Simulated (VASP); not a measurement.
# YN (Fm-3m) in VASP: notebook

The runs below take YN through single point, with PBEsol, PBE.

Everything below comes from runs of VASP 6.6.1. Logs are shortened: lines on timing, memory, paths and dates and some standing lists are left out, and cuts for length are marked.

### 1 The cell of the first run

The structure is cubic, space group Fm-3m (No. 225). Conventional cell: a = 4.877 Å, b = 4.877 Å, c = 4.877 Å, α = 90.00°, β = 90.00°, γ = 90.00°. Within 3.2 Å of Y (site symmetry m-3m) lie 6 N at 2.44 Å. N (site symmetry m-3m) has 6 Y at 2.44 Å within 3.2 Å.

### 2 Single point, PBEsol

File INCAR:

```
PREC = Accurate
ENCUT = 600
EDIFF = 1E-6
ISMEAR = -1
SIGMA = 0.05
LREAL = False
LASPH = True
NELM = 120
ALGO = Normal
ISIF = 2
LWAVE = False
LCHARG = False
GGA = PS
NBANDS = 15
GGA_COMPAT = False
```

File KPOINTS:

```
Automatic mesh
0
Gamma
  6 6 6
```

File POSCAR:

```
YN
1.0
    0.0000000000      2.4385000000      2.4385000000
    2.4385000000      0.0000000000      2.4385000000
    2.4385000000      2.4385000000      0.0000000000
Y N
1 1
Direct
    0.0000000000      0.0000000000      0.0000000000
    0.5000000000      0.5000000000      0.5000000000
```

Potentials or basis: VASP PAW PBE potentials, release 64 (Y_sv, N).

Started as:

```console
$ cat potpaw_PBE.64/Y_sv/POTCAR potpaw_PBE.64/N/POTCAR > POTCAR
$ mpirun -np 1 vasp_std > vasp.out
```

OUTCAR:

```text
PREC = Accurate
   ENCUT = 600
   EDIFF = 1E-6
   ISMEAR = -1
   LREAL = False
   LASPH = True
   NELM = 120
   ISIF = 2
   GGA = PS

 ion  position               nearest neighbor table
   1  0.000  0.000  0.000-   2 2.44   2 2.44   2 2.44   2 2.44   2 2.44   2 2.44
   2  0.500  0.500  0.500-   1 2.44   1 2.44   1 2.44   1 2.44   1 2.44   1 2.44

  LATTYP: Found a face centered cubic cell.
 ALAT       =     4.8770000000

  Lattice vectors:

 A1 = (   0.0000000000,   2.4385000000,   2.4385000000)
 A2 = (   2.4385000000,   0.0000000000,   2.4385000000)
 A3 = (   2.4385000000,   2.4385000000,   0.0000000000)

Analysis of symmetry for initial positions (statically):
=====================================================================
 Subroutine PRICEL returns:
 Original cell was already a primitive cell.

 Routine SETGRP: Setting up the symmetry group for a
 face centered cubic supercell.

 Subroutine GETGRP returns: Found 48 space group operations
 (whereof 48 operations were pure point group operations)
 out of a pool of 48 trial point group operations.

The static configuration has the point symmetry O_h .

Analysis of symmetry for dynamics (positions and initial velocities):
=====================================================================
 Subroutine PRICEL returns:
 Original cell was already a primitive cell.

 Routine SETGRP: Setting up the symmetry group for a
 face centered cubic supercell.

 Subroutine GETGRP returns: Found 48 space group operations
 (whereof 48 operations were pure point group operations)
 out of a pool of 48 trial point group operations.

The dynamic configuration has the point symmetry O_h .

 Subroutine INISYM returns: Found 48 space group operations
 (whereof 48 operations are pure point group operations),
 and found     1 'primitive' translations

----------------------------------------------------------------------------------------

                                     Primitive cell

  volume of cell :      29.0000

  direct lattice vectors                    reciprocal lattice vectors
     0.000000000  2.438500000  2.438500000    -0.205044084  0.205044084  0.205044084
     2.438500000  0.000000000  2.438500000     0.205044084 -0.205044084  0.205044084
     2.438500000  2.438500000  0.000000000     0.205044084  0.205044084 -0.205044084

  length of vectors
     3.448559772  3.448559772  3.448559772     0.355146772  0.355146772  0.355146772

  position of ions in fractional coordinates (direct lattice)
     0.000000000  0.000000000  0.000000000
     0.500000000  0.500000000  0.500000000

  ion indices of the primitive-cell ions
   primitive index   ion index
                 1           1
                 2           2

----------------------------------------------------------------------------------------

 KPOINTS: Automatic mesh

Automatic generation of k-mesh.
 Grid dimensions read from file:
 generate k-points for:    6    6    6

 Generating k-lattice:

  Cartesian coordinates                     Fractional coordinates (reciprocal lattice)
    -0.034174014  0.034174014  0.034174014     0.166666667  0.000000000  0.000000000
     0.034174014 -0.034174014  0.034174014     0.000000000  0.166666667  0.000000000
     0.034174014  0.034174014 -0.034174014     0.000000000  0.000000000  0.166666667

  Length of vectors
     0.059191129  0.059191129  0.059191129

  Shift w.r.t. Gamma in fractional coordinates (k-lattice)
     0.000000000  0.000000000  0.000000000

 Subroutine IBZKPT returns following result:
 ===========================================

 Found     16 irreducible k-points:

 Following reciprocal coordinates:
            Coordinates               Weight
  0.000000  0.000000  0.000000      1.000000
  0.166667  0.000000  0.000000      8.000000
  0.333333  0.000000  0.000000      8.000000
  0.500000  0.000000  0.000000      4.000000
  0.166667  0.166667  0.000000      6.000000
  0.333333  0.166667  0.000000     24.000000
[... 8 lines left out ...]
 -0.333333  0.333333  0.166667     24.000000
 -0.333333  0.500000  0.166667     12.000000
   k-points           NKPTS =     16   k-points in BZ     NKDIM =     16   number of bands    NBANDS=     15
   number of dos      NEDOS =    301   number of ions     NIONS =      2
   total plane-waves  NPLWV =  21952
   dimension x,y,z NGX =    28 NGY =   28 NGZ =   28
   dimension x,y,z NGXF=    56 NGYF=   56 NGZF=   56
   ions per type =               1   1
   NGX,Y,Z   is equivalent  to a cutoff of  13.50, 13.50, 13.50 a.u.
   NGXF,Y,Z  is equivalent  to a cutoff of  27.00, 27.00, 27.00 a.u.
 SYSTEM =  unknown system
   PREC   = accura    normal or accurate (medium, high low for compatibility)
   ISTART =      0    job   : 0-new  1-cont  2-samecut
   ICHARG =      2    charge: 1-file 2-atom 10-const
   ISPIN  =      1    spin polarized calculation?
   LNONCOLLINEAR =      F non collinear calculations
   LSORBIT =      F    spin-orbit coupling
   LASPH  =      T    aspherical Exc in radial PAW
   ENCUT  =  600.0 eV  44.10 Ry    6.64 a.u.   6.89  6.89  6.89*2*pi/ulx,y,z
   NELM   =    120;   NELMIN=  2; NELMDL= -5     # of ELM steps
   EDIFF  = 0.1E-05   stopping-criterion for ELM
   LREAL  =      F    real-space projection
   EDIFFG = 0.1E-04   stopping-criterion for IOM
   NSW    =      0    number of steps for IOM
   IBRION =     -1    ionic relax: 0-MD 1-quasi-New 2-CG
   NFREE  =      0    steps in history (QN), initial steepest desc. (CG)
   ISIF   =      2    stress and relaxation
   ISYM   =      2    0-nonsym 1-usesym 2-fastsym
   POTIM  = 0.5000    time-step for ionic-motion
   TEBEG  =    0.0;   TEEND  =   0.0 temperature during run
   PSTRESS=    0.0 pullay stress
   NELECT =      16.0000    total number of electrons
   NUPDOWN=      -1.0000    fix difference up-down
   EMIN   =  10.00;   EMAX   =-10.00  energy-range for DOS
   EFERMI =   0.00;   METHOD = LEGACY
   ISMEAR =    -1;   SIGMA  =   0.05  broadening in eV -4-tet -1-fermi 0-gaus
   EFERMI_NEDOS =   21; number of points for ismear=-14 and -15
   IALGO  =     38    algorithm
   IMIX   =      4    mixing-type and parameters
     AMIX     =   0.40;   BMIX     =  1.00
     AMIX_MAG =   1.60;   BMIX_MAG =  1.00
  volume/ion in A,a.u.               =      14.50        97.85
  Fermi-wavevector in a.u.,A,eV,Ry     =   1.342710  2.537353 24.529520  1.802869
  Thomas-Fermi vector in A             =   2.470842
   LORBIT       =      0    0 simple, 1 ext, 2 COOP (PROOUT), +10 PAW based schemes
   GGA     = PS    functional components
   LHFCALC =     F    Hartree Fock is set to
   AEXX    =    0.0000 exact exchange contribution
   IVDW    =     0    specifies the selected vdW correction
   LEPSILON=     F    determine dielectric tensor
   LRPA    =     F    only Hartree local field effects (RPA)
 non-spin polarized calculation
  energy-cutoff  :      600.00
  volume of cell :       29.00
 maximum number of plane-waves:       982
   NGX = 13   NGY = 13   NGZ = 13

 number of electron      16.0000002 magnetization

 Free energy of the ion-electron system (eV)
  ---------------------------------------------------
  ext. energy  EPLUGINS =         0.00000000
  ---------------------------------------------------
  free energy    TOTEN  =       -19.12096121 eV

  energy without entropy =      -19.11926874  energy(sigma->0) =      -19.12011498

 E-fermi :   4.1010     XC(G=0): -11.4808

 val. band max:        4.0564485292   @ k =   0.0000   0.0000   0.0000
 cond. band min:       4.1453031766   @ k =   0.5000   0.5000   0.0000
 fundamental gap:      0.0888546474
 Fermi energy:         4.1010167984

 k-point     1 :       0.0000    0.0000    0.0000
  band No.  band energies     occupation
      1     -36.6111      2.00000
      2     -16.2729      2.00000
      3     -16.2729      2.00000
      4     -16.2729      2.00000
      5      -8.8297      2.00000
      6       4.0564      1.41835
      7       4.0564      1.41835
      8       4.0564      1.41834
      9       7.1546      0.00000
     10       7.1546      0.00000
     11       7.1546      0.00000
     12       8.1923      0.00000
     13       9.1806      0.00000
     14       9.1806      0.00000
     15      14.7710      0.00000

 k-point     2 :       0.1667    0.0000    0.0000
  band No.  band energies     occupation
      1     -36.5799      2.00000
      2     -16.6053      2.00000
      3     -16.2951      2.00000
      4     -16.2951      2.00000
      5      -8.3585      2.00000
      6       2.6117      2.00000
      7       3.2493      2.00000
      8       3.2493      2.00000
      9       7.3495      0.00000
     10       7.8090      0.00000
     11       7.8090      0.00000
     12       9.5760      0.00000
     13      10.4703      0.00000
     14      10.4703      0.00000
     15      16.4433      0.00000

 k-point     3 :       0.3333    0.0000    0.0000
  band No.  band energies     occupation
      1     -36.5168      2.00000
      2     -17.1897      2.00000
      3     -16.3387      2.00000
      4     -16.3387      2.00000
      5      -7.4491      2.00000
      6       0.6991      2.00000
      7       2.1797      2.00000
      8       2.1797      2.00000
      9       8.2869      0.00000
     10       9.3639      0.00000
     11       9.3639      0.00000
     12      11.2667      0.00000
     13      12.8588      0.00000
     14      12.8588      0.00000
     15      18.0214      0.00000
[... 199 lines left out ...]
 k-point    15 :      -0.3333    0.3333    0.1667
  band No.  band energies     occupation
      1     -36.4546      2.00000
      2     -17.1168      2.00000
      3     -16.7666      2.00000
      4     -16.5370      2.00000
      5      -7.6568      2.00000
      6       1.2872      2.00000
      7       2.3465      2.00000
      8       2.3678      2.00000
      9       8.2256      0.00000
     10       8.4323      0.00000
     11      11.4323      0.00000
     12      11.8729      0.00000
     13      13.3754      0.00000
     14      16.0438      0.00000
     15      16.4587      0.00000

 k-point    16 :      -0.3333    0.5000    0.1667
  band No.  band energies     occupation
      1     -36.4446      2.00000
      2     -17.0297      2.00000
      3     -16.7560      2.00000
      4     -16.6826      2.00000
      5      -7.9998      2.00000
      6       2.2657      2.00000
      7       2.4794      2.00000
      8       2.6831      2.00000
      9       6.4167      0.00000
     10       9.7300      0.00000
     11      11.3718      0.00000
     12      12.0597      0.00000
     13      12.6868      0.00000
     14      15.8434      0.00000
     15      16.1527      0.00000

------------------------ aborting loop because EDIFF is reached ----------------------------------------

  FORCE on cell =-STRESS in cart. coord.  units (eV):
  Direction    XX          YY          ZZ          XY          YZ          ZX
  --------------------------------------------------------------------------------------
  -------------------------------------------------------------------------------------
  Total       -0.4046458     -0.4046458     -0.4046458      0.0000000      0.0000000      0.0000000
  in kB      -22.3556548    -22.3556548    -22.3556548      0.0000000      0.0000000      0.0000000
  external PRESSURE =     -22.3556548 kB  Pullay stress =       0.0000000 kB

 VOLUME and BASIS-vectors are now :
 -----------------------------------------------------------------------------
  energy-cutoff  :      600.00
  volume of cell :       29.00
      direct lattice vectors                 reciprocal lattice vectors
     0.000000000  2.438500000  2.438500000    -0.205044084  0.205044084  0.205044084
     2.438500000  0.000000000  2.438500000     0.205044084 -0.205044084  0.205044084
     2.438500000  2.438500000  0.000000000     0.205044084  0.205044084 -0.205044084

 POSITION                                       TOTAL-FORCE (eV/Angst)
 -----------------------------------------------------------------------------------
      0.00000      0.00000      0.00000         0.000000     -0.000000     -0.000000
      2.43850      2.43850      2.43850        -0.000000      0.000000      0.000000
 -----------------------------------------------------------------------------------
    total drift:                                0.000000      0.000000      0.000000

  FREE ENERGIE OF THE ION-ELECTRON SYSTEM (eV)
  ---------------------------------------------------
  free  energy   TOTEN  =       -19.1209612135 eV

  energy  without entropy=      -19.1192687407  energy(sigma->0) =      -19.12011498
```

Wall time 37 s (1 thread of Intel Xeon 8259CL, shared host); peak memory 0.17 GiB.

Results:

- Free energy: -19.1210 eV
- Pressure: -2.2 GPa
- Band gap on the k mesh: 0.09 eV, indirect (least direct gap 0.47 eV)

Caveat: the PAW data sets were made with another functional, which shifts forces and pressure a little. A k mesh can miss the band edges.

### 3 Single point, PBE

File INCAR:

```
  ALGO = Normal
  EDIFF = 1E-6
  ENCUT = 600
  GGA = PE
  GGA_COMPAT = F
  ISIF = 2
  ISMEAR = -1
  LASPH = T
  LCHARG = F
  LREAL = F
  LWAVE = F
  NBANDS = 15
  NELM = 120
  PREC = Accurate
  SIGMA = 0.05
```

File KPOINTS:

```
k-points
0
Gamma
  6 6 6
```

POSCAR is that of step 2.

Potentials or basis: VASP PAW PBE potentials, release 64 (Y_sv, N).

Started as:

```console
$ cat potpaw_PBE.64/Y_sv/POTCAR potpaw_PBE.64/N/POTCAR > POTCAR
$ mpirun -np 1 vasp_std > vasp.out
```

Wall time 46 s (1 thread of Intel Xeon 8259CL, shared host); peak memory 0.18 GiB.

The run converged. Its results:

```
Free energy            : -18.2175 eV
Pressure               : 2.8 GPa
Band gap on the k mesh : 0.17 eV, indirect (least direct gap 0.55 eV)
```

Levels at points of the mesh, in eV from the valence-band top:
| k point | band 5 | band 6 | band 7 | band 8 | band 9 | band 10 | band 11 | band 12 |
| --- | --- | --- | --- | --- | --- | --- | --- | --- |
| (0.00, 0.00, 0.00) | -12.93 | 0.00 | 0.00 | 0.00 | 3.14 | 3.14 | 3.14 | 4.22 |
| (0.50, 0.00, 0.00) | -11.14 | -4.11 | -2.27 | -2.27 | 5.73 | 6.41 | 6.41 | 6.77 |
| (0.50, 0.50, 0.00) | -12.50 | -1.49 | -0.38 | -0.38 | 0.17 | 6.89 | 7.29 | 7.96 |

### 4 Single point, PBEsol

This run uses another cell than the first one, of 12.53 Å³/atom, 0.864 times its volume.

File INCAR:

```
ALGO = Normal ; EDIFF = 1E-6
ENCUT = 600 ; GGA = PS
GGA_COMPAT = False ; ISIF = 2
ISMEAR = -1 ; LASPH = True
LCHARG = False ; LREAL = False
LWAVE = False ; NBANDS = 15
NELM = 120 ; PREC = Accurate
SIGMA = 0.05
```

File KPOINTS:

```
k-points
0
Gamma
  9 9 9
```

File POSCAR:

```
YN
1.0
    0.0000000000      2.3229453791      2.3229453791
    2.3229453791      0.0000000000      2.3229453791
    2.3229453791      2.3229453791      0.0000000000
Y N
1 1
Direct
    0.0000000000      0.0000000000      0.0000000000
    0.5000000000      0.5000000000      0.5000000000
```

Started as:

```console
$ cat potpaw_PBE.64/Y_sv/POTCAR potpaw_PBE.64/N/POTCAR > POTCAR
$ mpirun -np 1 vasp_std > vasp.out
```

It took 28 s on 1 thread of Intel Xeon Platinum 8488C (Sapphire Rapids), shared host; peak memory 0.18 GiB.

The run converged. Its results:

| Quantity | Value |
| --- | --- |
| Free energy | -18.8368 eV |
| Pressure | 29.6 GPa |
| Band gap on the k mesh | zero (band 8 reaches 4.96 eV, above the bottom of band 9 at 4.82 eV) |

Levels at points of the mesh, in eV from the Fermi level:
```csv
k point,band 4,band 5,band 6,band 7,band 8,band 9,band 10,band 11,band 12,band 13
"(0.00, 0.00, 0.00)",-19.46,-13.13,0.11,0.11,0.11,3.41,3.41,3.41,5.70,5.83
```

Caveat: the PAW data sets were made with another functional, which shifts forces and pressure a little.

[end of part 1 of 2]
